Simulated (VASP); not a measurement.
A run of VASP 6.6.1:

The input INCAR:

```
ALGO = Normal ; EDIFF = 1E-6
ENCUT = 520 ; ISIF = 2
ISMEAR = -1 ; LASPH = True
LCHARG = False ; LREAL = False
LWAVE = False ; NBANDS = 12
NELM = 60 ; PREC = Accurate
SIGMA = 0.1
```

KPOINTS

```
k-points
0
Gamma
  13 13 4
```

File POSCAR:

```
Mg
1.0
    3.2151693234      0.0000000000      0.0000000000
   -1.6075846617      2.7844183115      0.0000000000
    0.0000000000      0.0000000000     10.4564921499
Mg
4
Direct
    0.0000000000      1.0000000000      0.0000000000
    1.0000000000      1.0000000000      0.5000000000
    0.3333333333      0.6666666667      0.2500000000
    0.6666666667      0.3333333333      0.7500000000
```

Potentials or basis: VASP PAW LDA potentials, release 64 (Mg).

Launch:

```console
$ cat potpaw_LDA.64/Mg/POTCAR > POTCAR
$ mpirun -np 1 vasp_std > vasp.out
```

Hardware: 1 thread of Intel Xeon 8481C (shared host).

Question: Estimate the wall time of this run.

Answer: Wall time 16 s on 1 thread of Intel Xeon 8481C, with other jobs on the host, peak memory 0.2 GiB. Counts: scf iterations 10, k points 63.
